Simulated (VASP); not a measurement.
# B6C (P6/mmm) in VASP: further runs, part 2 of 2

VASP 6.6.1. The steps go on from the part before.

### 3 Relaxation of cell and atoms, PBE

This run uses another cell than the first one, of 9.78 Å³/atom.

File INCAR:

```
SYSTEM = B6C
PREC = Accurate
ENCUT = 600
EDIFF = 1E-7
ISMEAR = 0
SIGMA = 0.2
LREAL = .False.
LASPH = .True.
NELM = 120
ALGO = Normal
ISIF = 3
LWAVE = .False.
LCHARG = .False.
GGA = PE
IBRION = 2
NSW = 36
EDIFFG = -0.08
GGA_COMPAT = .False.
NELMIN = 4
```

File KPOINTS:

```
Automatic mesh
0
Gamma
  5 5 3
  0 0 0
```

File POSCAR:

```
B6C
1.0
    3.6640241000      0.0000000000      0.0000000000
   -1.8320120500      3.1731379500      0.0000000000
    0.0000000000      0.0000000000      5.8908054700
B C
6 1
Direct
    0.5000000000      0.0000000000      0.5000000000
    0.0000000000      0.5000000000      0.5000000000
    0.5000000000      0.5000000000      0.5000000000
    0.5000000000      0.0000000000      0.0000000000
    0.0000000000      0.5000000000      0.0000000000
    0.5000000000      0.5000000000      0.0000000000
    0.0000000000      0.0000000000      0.5000000000
```

Potentials or basis: VASP PAW PBE potentials, release 64 (B, C).

On the command line:

```
> cat potpaw_PBE.64/B/POTCAR potpaw_PBE.64/C/POTCAR > POTCAR
> mpirun -np 1 vasp_std > vasp.out
```

OUTCAR:

```text
SYSTEM = B6C
   PREC = Accurate
   ENCUT = 600
   EDIFF = 1E-7
   ISMEAR = 0
   LREAL = .False.
   LASPH = .True.
   NELM = 120
   ISIF = 3
   GGA = PE
   IBRION = 2
   NSW = 36
   EDIFFG = -0.08
   NELMIN = 4

 ion  position               nearest neighbor table
   1  0.500  0.000  0.500-   2 1.83   3 1.83   3 1.83   2 1.83   7 1.83   7 1.83
   2  0.000  0.500  0.500-   1 1.83   7 1.83   7 1.83   1 1.83   3 1.83   3 1.83
   3  0.500  0.500  0.500-   1 1.83   7 1.83   1 1.83   7 1.83   2 1.83   2 1.83
   4  0.500  0.000  0.000-   5 1.83   6 1.83   6 1.83   5 1.83
   5  0.000  0.500  0.000-   4 1.83   4 1.83   6 1.83   6 1.83
   6  0.500  0.500  0.000-   4 1.83   4 1.83   5 1.83   5 1.83
   7  0.000  0.000  0.500-   2 1.83   3 1.83   2 1.83   3 1.83   1 1.83   1 1.83

  LATTYP: Found a hexagonal cell.
 ALAT       =     3.6640241000
 C/A-ratio  =     1.6077420097

  Lattice vectors:

 A1 = (   3.6640241000,   0.0000000000,   0.0000000000)
 A2 = (  -1.8320120500,   3.1731379500,   0.0000000000)
 A3 = (   0.0000000000,   0.0000000000,   5.8908054700)

Analysis of symmetry for initial positions (statically):
=====================================================================
 Subroutine PRICEL returns:
 Original cell was already a primitive cell.

 Routine SETGRP: Setting up the symmetry group for a
 hexagonal supercell.

 Subroutine GETGRP returns: Found 24 space group operations
 (whereof 24 operations were pure point group operations)
 out of a pool of 24 trial point group operations.

The static configuration has the point symmetry D_6h.

Analysis of symmetry for dynamics (positions and initial velocities):
=====================================================================
 Subroutine PRICEL returns:
 Original cell was already a primitive cell.

 Routine SETGRP: Setting up the symmetry group for a
 hexagonal supercell.

 Subroutine GETGRP returns: Found 24 space group operations
 (whereof 24 operations were pure point group operations)
 out of a pool of 24 trial point group operations.

The dynamic configuration has the point symmetry D_6h.

 Subroutine INISYM returns: Found 24 space group operations
 (whereof 24 operations are pure point group operations),
 and found     1 'primitive' translations

----------------------------------------------------------------------------------------

                                     Primitive cell

  volume of cell :      68.4892

  direct lattice vectors                    reciprocal lattice vectors
     3.664024100  0.000000000  0.000000000     0.272923969  0.157572727  0.000000000
    -1.832012050  3.173137950  0.000000000     0.000000000  0.315145454  0.000000000
     0.000000000  0.000000000  5.890805470     0.000000000  0.000000000  0.169756072

  length of vectors
     3.664024100  3.664024099  5.890805470     0.315145454  0.315145454  0.169756072

  position of ions in fractional coordinates (direct lattice)
     0.500000000  0.000000000  0.500000000
     0.000000000  0.500000000  0.500000000
     0.500000000  0.500000000  0.500000000
     0.500000000  0.000000000  0.000000000
     0.000000000  0.500000000  0.000000000
     0.500000000  0.500000000  0.000000000
     0.000000000  0.000000000  0.500000000

  ion indices of the primitive-cell ions
   primitive index   ion index
                 1           1
                 2           2
                 3           3
                 4           4
                 5           5
                 6           6
[... 65 lines left out ...]
   ISYM   =      2    0-nonsym 1-usesym 2-fastsym
   POTIM  = 0.5000    time-step for ionic-motion
   TEBEG  =    0.0;   TEEND  =   0.0 temperature during run
   PSTRESS=    0.0 pullay stress
   NELECT =      22.0000    total number of electrons
   NUPDOWN=      -1.0000    fix difference up-down
   EMIN   =  10.00;   EMAX   =-10.00  energy-range for DOS
   EFERMI =   0.00;   METHOD = LEGACY
   ISMEAR =     0;   SIGMA  =   0.20  broadening in eV -4-tet -1-fermi 0-gaus
   EFERMI_NEDOS =   21; number of points for ismear=-14 and -15
   IALGO  =     38    algorithm
   IMIX   =      4    mixing-type and parameters
     AMIX     =   0.40;   BMIX     =  1.00
     AMIX_MAG =   1.60;   BMIX_MAG =  1.00
  volume/ion in A,a.u.               =       9.78        66.03
  Fermi-wavevector in a.u.,A,eV,Ry     =   1.121179  2.118722 17.103109  1.257043
  Thomas-Fermi vector in A             =   2.257831
   LORBIT       =      0    0 simple, 1 ext, 2 COOP (PROOUT), +10 PAW based schemes
   GGA     = PE    functional components
   LHFCALC =     F    Hartree Fock is set to
   AEXX    =    0.0000 exact exchange contribution
   IVDW    =     0    specifies the selected vdW correction
   LEPSILON=     F    determine dielectric tensor
   LRPA    =     F    only Hartree local field effects (RPA)
 conjugate gradient relaxation of ions
 non-spin polarized calculation
 Gauss-broadening in eV      SIGMA  =   0.20
  energy-cutoff  :      600.00
  volume of cell :       68.49
 maximum number of plane-waves:      2321
 NGX is ok and might be reduce to    30

--------------------------------------- Ionic step        1  -------------------------------------------

 number of electron      22.0000000 magnetization

 Free energy of the ion-electron system (eV)
  ---------------------------------------------------
  ext. energy  EPLUGINS =         0.00000000
  ---------------------------------------------------
  free energy    TOTEN  =       -39.81743790 eV

  energy without entropy =      -39.79999046  energy(sigma->0) =      -39.80871418

------------------------ aborting loop because EDIFF is reached ----------------------------------------

  FORCE on cell =-STRESS in cart. coord.  units (eV):
  Direction    XX          YY          ZZ          XY          YZ          ZX
  --------------------------------------------------------------------------------------
  -------------------------------------------------------------------------------------
  Total      -17.6876351    -17.6876351     -0.5874229     -0.0000000     -0.0000000      0.0000000
  in kB     -413.7694253   -413.7694251    -13.7416699     -0.0000000     -0.0000000      0.0000000
  external PRESSURE =    -280.4268401 kB  Pullay stress =       0.0000000 kB
[... 104 lines left out ...]
  FREE ENERGIE OF THE ION-ELECTRON SYSTEM (eV)
  ---------------------------------------------------
  free  energy   TOTEN  =       -41.1299039169 eV

  energy  without entropy=      -41.0804205382  energy(sigma->0) =      -41.10516223

 E-fermi :   4.3501     XC(G=0): -10.4291

 val. band max:        4.1571281403   @ k =   0.4000   0.2000   0.3333
 cond. band min:       4.3872794314   @ k =   0.2000   0.2000   0.3333
 fundamental gap:      0.2301512911
 Fermi energy:         4.3501002795

 k-point     1 :       0.0000    0.0000    0.0000
  band No.  band energies     occupation
      1     -13.7957      2.00000
      2      -7.9097      2.00000
      3      -5.0834      2.00000
      4      -5.0834      2.00000
      5      -4.0270      2.00000
      6      -3.7996      2.00000
      7      -1.9226      2.00000
      8       1.2581      2.00000
      9       1.8002      2.00000
     10       3.6895      2.00000
     11       3.6895      2.00000
     12       6.2077      0.00000
     13       6.2077      0.00000
     14       8.1750      0.00000
[... 149 lines left out ...]
      2      -9.4866      2.00000
      3      -7.6728      2.00000
      4      -5.4170      2.00000
      5      -4.6203      2.00000
      6      -1.5320      2.00000
      7      -1.0483      2.00000
      8       0.8094      2.00000
      9       1.4819      2.00000
     10       2.9887      2.00000
     11       3.9896      1.98920
     12       4.1571      1.82760
     13       5.2992      0.00000
     14       5.7140      0.00000
     15       9.3402      0.00000

[... ionic steps 4 to 8 ...]

--------------------------------------- Ionic step        9  -------------------------------------------

 number of electron      22.0000000 magnetization

------------------------ aborting loop because EDIFF is reached ----------------------------------------
[... 77 lines left out ...]
--------------------------------------- Ionic step       11  -------------------------------------------

 number of electron      22.0000000 magnetization

 Free energy of the ion-electron system (eV)
  ---------------------------------------------------
  ext. energy  EPLUGINS =         0.00000000
  ---------------------------------------------------
  free energy    TOTEN  =       -41.35099173 eV

  energy without entropy =      -41.28431903  energy(sigma->0) =      -41.31765538

 E-fermi :   3.3856     XC(G=0):  -9.7158

 val. band max:        3.3649728627   @ k =   0.4000   0.2000   0.3333
 cond. band min:       3.4763694719   @ k =   0.2000   0.2000   0.3333
 fundamental gap:      0.1113966092
 Fermi energy:         3.3856275667

 k-point     1 :       0.0000    0.0000    0.0000
  band No.  band energies     occupation
      1     -14.7604      2.00000
      2      -8.8488      2.00000
      3      -6.0735      2.00000
      4      -6.0735      2.00000
      5      -4.9991      2.00000
      6      -4.4675      2.00000
      7      -2.8863      2.00000
      8      -0.2464      2.00000
      9       0.7734      2.00000
     10       2.7278      2.00000
     11       2.7278      2.00000
     12       5.2680      0.00000
     13       5.2680      0.00000
     14       7.1097      0.00000
[... 195 lines left out ...]
  FREE ENERGIE OF THE ION-ELECTRON SYSTEM (eV)
  ---------------------------------------------------
  free  energy   TOTEN  =       -41.3509917320 eV

  energy  without entropy=      -41.2843190305  energy(sigma->0) =      -41.31765538

 reached required accuracy - stopping structural energy minimisation
```

Wall time 2.5 min (1 thread of Intel Xeon (Emerald Rapids), shared host); peak memory 0.19 GiB.

What came out:

```yaml
Free_energy: -41.3510 eV
Relaxed_volume: 10.21 Å³/atom
Relaxed_cell: a = 3.398 Å, b = 3.398 Å, c = 7.145 Å, α = 90.00°, β = 90.00°, γ = 120.00°
Space_group_after_relaxing_to_0.1_Å: P6/mmm (No. 191)
Energy_gained_by_relaxing: 219.1 meV/atom
Ionic_steps: 11
Pressure_after_relaxing: 0.6 GPa
Band_gap_on_the_k_mesh: zero (bands 11 and 12 overlap by 0.20 eV)
```

The path:
| step | energy change (eV) | largest force (eV/Å) | pressure (GPa) | volume (Å³) |
| --- | --- | --- | --- | --- |
| 1 | 0.0000 | 0.0000 | -28.04 | 68.49 |
| 2 | -0.1701 | 0.0000 | 43.01 | 52.60 |
| 3 | -1.3125 | 0.0000 | 0.13 | 59.64 |
| 4 | -1.3134 | 0.0000 | 1.00 | 59.45 |
| 5 | -1.3129 | 0.0000 | 1.83 | 59.27 |
| 6 | -1.3248 | 0.0000 | 1.89 | 59.71 |
| 7 | -1.3706 | 0.0000 | 2.02 | 61.02 |
| 8 | -1.4565 | 0.0000 | 2.52 | 63.61 |
| 9 | -1.5019 | 0.0000 | 4.47 | 68.69 |
| 10 | -1.5133 | 0.0000 | 3.46 | 69.37 |
| 11 | -1.5336 | 0.0000 | 0.61 | 71.47 |

Final structure:
```
B C
1.0
     3.39845    0.00000    0.00000
    -1.69923    2.94314    0.00000
     0.00000    0.00000    7.14498
B C
6 1
Direct
  0.50000 0.00000 0.50000
  0.00000 0.50000 0.50000
  0.50000 0.50000 0.50000
  0.50000 0.00000 0.00000
  0.00000 0.50000 0.00000
  0.50000 0.50000 0.00000
  0.00000 0.00000 0.50000
```

Levels at points of the mesh, in eV from the Fermi level:
| k point | band 7 | band 8 | band 9 | band 10 | band 11 | band 12 | band 13 | band 14 | band 15 |
| --- | --- | --- | --- | --- | --- | --- | --- | --- | --- |
| (0.00, 0.00, 0.00) | -6.27 | -3.63 | -2.61 | -0.66 | -0.66 | 1.88 | 1.88 | 3.72 | 4.14 |

Caveat: the k points lie up to 0.43 Å⁻¹ apart in the final cell; a cell axis changed by over 15 % at a fixed basis, so the end point is rough; this functional lacks dispersion, which binds layers or chains, so the pressure and a relaxed spacing across them are unreliable.

The gap in the log of VASP goes by the Fermi energy; the results here count the filled bands.